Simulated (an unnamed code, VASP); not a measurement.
## Two plane-wave programs on Si4O7

```xyz
11
Lattice="0.0000 4.1549 -2.6614 0.0000 -4.1549 -2.6614 -4.1549 0.0000 2.6614" Properties=species:S:1:pos:R:3 pbc="T T T"
Si   -2.0774   -2.0774   -1.3307
Si   -2.0774    2.0774   -1.3307
Si   -4.1549    0.0000    2.6614
Si   -4.1549    0.0000    0.0000
O    -1.2696    2.8853   -2.6614
O    -3.3470   -0.8079   -1.3307
O    -3.3470   -0.8079    1.3307
O    -2.8853   -2.8853    0.0000
O    -2.4814    1.6735    0.0000
O    -0.8079    0.8079   -3.9922
O    -0.8079    0.8079   -1.3307
```

Change from the starting cell: O vacancy; atom 9 moved 0.250 of the way to it and +0.000 Å across, host rigid.

Alike in both runs: task single point; functional LDA; k mesh 6 × 6 × 6; occupations gaussian, width 0.05 eV; no spin polarisation.

```csv
,VASP,unnamed code
version,VASP 6.6.1,unnamed code
potentials or method,"VASP PAW LDA potentials, release 64 (Si, O), cutoff 520 eV","scalar-relativistic, plane waves, PAW"
valence electrons in the cell,58,58
```

|  | VASP | unnamed code | unnamed code less VASP |
| --- | --- | --- | --- |
| gap on the k mesh at the Fermi level (eV) | 1.19 | 1.18 | -0.007 |
| least direct gap on the mesh (eV) | 1.71 | 1.70 | -0.008 |
| pressure (GPa) | 19.9 | 19.1 | -0.81 |
| traceless stress, the component that is largest in VASP (GPa) | 24.48 | 23.87 | -0.615 |
| rms of the force components (eV/Å) | 3.381 | 3.397 | +0.0162 |

LDA's correlation is that of Perdew and Zunger in VASP and of Perdew and Wang (1992) in the unnamed code. Atom by atom the forces differ by 0.026 eV/Å (rms over components).

Time and hardware:

|  | VASP | unnamed code |
| --- | --- | --- |
| wall time | not given | 5.3 s |
| run on | 1 core | 4 threads |
| processor | AMD EPYC 7R13 | Arm Neoverse V1 |
| launch command | `mpirun -np 1 vasp_std > vasp.out` | `dft run input.yaml --threads 4 --pin off --max-ram 8192MiB --backend cpu --events-out ev --progress --plain --runs-dir out` |

Each time is that of a single run on a host shared with other jobs, which can slow it. A run may also have computed things that aren't shown. The unnamed code was a development build.
